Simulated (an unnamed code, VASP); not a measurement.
## SrTe: VASP beside the unnamed code

```xyz
2
Lattice="4.0790 0.0000 0.0000 0.0000 4.0790 0.0000 0.0000 0.0000 4.0790" Properties=species:S:1:pos:R:3 pbc="T T T"
Sr    0.0000    0.0000    0.0000
Te    2.0395    2.0395    2.0395
```

Alike in both runs: task single point; functional HSE06; k mesh 3 × 3 × 3; no spin polarisation.

|  | VASP | unnamed code |
| --- | --- | --- |
| version | VASP 6.6.1 | unnamed code |
| potentials or method | VASP PAW PBE potentials, release 64 (Sr_sv, Te) | plane waves |
| plane-wave cutoff (eV) | 400 | 420 |
| occupations | gaussian, width 0.01 eV | fixed |
| valence electrons in the cell | 16 | 26 |

The unnamed code gave:

- gap on the k mesh at the Fermi level (eV): 2.11
- pressure (GPa): 0.3

Task: Estimate VASP's values.

Result: gap on the k mesh at the Fermi level (eV): 2.12; pressure (GPa): 0.2.

VASP's potentials hold 16 valence electrons a cell and the unnamed code's 26, so a difference there can come from the potentials and not from the codes. The unnamed code's warnings: stress exchange threshold loose, stress scf threshold loose.

The k mesh is coarse, so the values compare programs but aren't converged. Neither program's run includes spin-orbit coupling.

Time and hardware:

- unnamed code: 6.8 s of wall time on 4 threads of an Arm Neoverse N1, started by `dft run input.yaml --threads 4 --pin off --max-ram 3686MiB --backend cpu --events-out ev --progress --plain --runs-dir out`.

Each time is that of a single run on a host shared with other jobs, which can slow it. A run may also have computed things that aren't shown. The unnamed code was a development build.
